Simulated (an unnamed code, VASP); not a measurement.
## Ca in VASP and in the unnamed code

INCAR

```
  PREC = Accurate
  ENCUT = 520
  EDIFF = 1E-7
  ISMEAR = -1
  SIGMA = 0.08
  LREAL = F
  LASPH = T
  NELM = 60
  ALGO = Normal
  ISIF = 2
  LWAVE = F
  LCHARG = F
  GGA = PE
  NBANDS = 17
```

File KPOINTS:

```
Automatic mesh
0
Gamma
  10 10 10
```

Contents of POSCAR:

```
Ca
1.0
    0.0000000000      3.2456685492      3.2456685492
    3.2456685492      0.0000000000      3.2456685492
    3.2456685492      3.2456685492      0.0000000000
Ca
2
Direct
   -0.1250000000     -0.1250000000     -0.1250000000
    0.1250000000      0.1250000000      0.1250000000
```

Input for the unnamed code:

```yaml
crystal:
  lattice:
    - [0.0, 3.2456685492, 3.2456685492]
    - [3.2456685492, 0.0, 3.2456685492]
    - [3.2456685492, 3.2456685492, 0.0]
  atoms:
    - { symbol: Ca, position: [-0.125, -0.125, -0.125] }
    - { symbol: Ca, position: [0.125, 0.125, 0.125] }
kpoints:
  mp_grid: { grid: [10, 10, 10] }
  band_path:
    path:
      - [0.0, 0.0, 0.0]
      - [0.5, 0.0, 0.5]
      - [0.625, 0.25, 0.625]
      - [0.375, 0.375, 0.75]
      - [0.0, 0.0, 0.0]
      - [0.5, 0.5, 0.5]
      - [0.5, 0.25, 0.75]
      - [0.5, 0.0, 0.5]
    npoints: 8
scf:
  occupations: { method: fermi_dirac, width: 0.08 }
hamiltonian:
  xc: pbe
  pseudopotentials: { kind: all_electron, lapw: { basis_error: 0.001 } }
output:
  forces: true
  stress: true
  eigenvalues: true
  populations: true
  dos: { projected: true, de: 0.2, e_range: [-14, 8] }
```

Change from the starting cell: volume scaled by 0.43, LAPW.

Alike in both runs: task single point; functional PBE; k mesh 10 × 10 × 10; occupations fermi-dirac, width 0.08 eV; no spin polarisation.

|  | VASP | unnamed code |
| --- | --- | --- |
| version | VASP 6.6.1 | unnamed code |
| potentials or method | VASP PAW PBE potentials, release 64 (Ca_sv), cutoff 520 eV | all-electron LAPW, scalar-relativistic |

|  | VASP | unnamed code | unnamed code less VASP |
| --- | --- | --- | --- |
| pressure (GPa) | 5.7 | 5.6 | -0.06 |

The unnamed code ran all-electron here, and VASP with PAW potentials.

Time and hardware:

- unnamed code: 15 s of wall time on 1 thread of an Arm Neoverse V1, started by `dft run input.yaml --threads 1 --pin off --max-ram 2048MiB --backend cpu --events-out ev --progress --plain --runs-dir out`.

Each run was timed once on a host shared with other jobs, which can slow it. A time includes anything else that the run computed. The unnamed code was a development build.
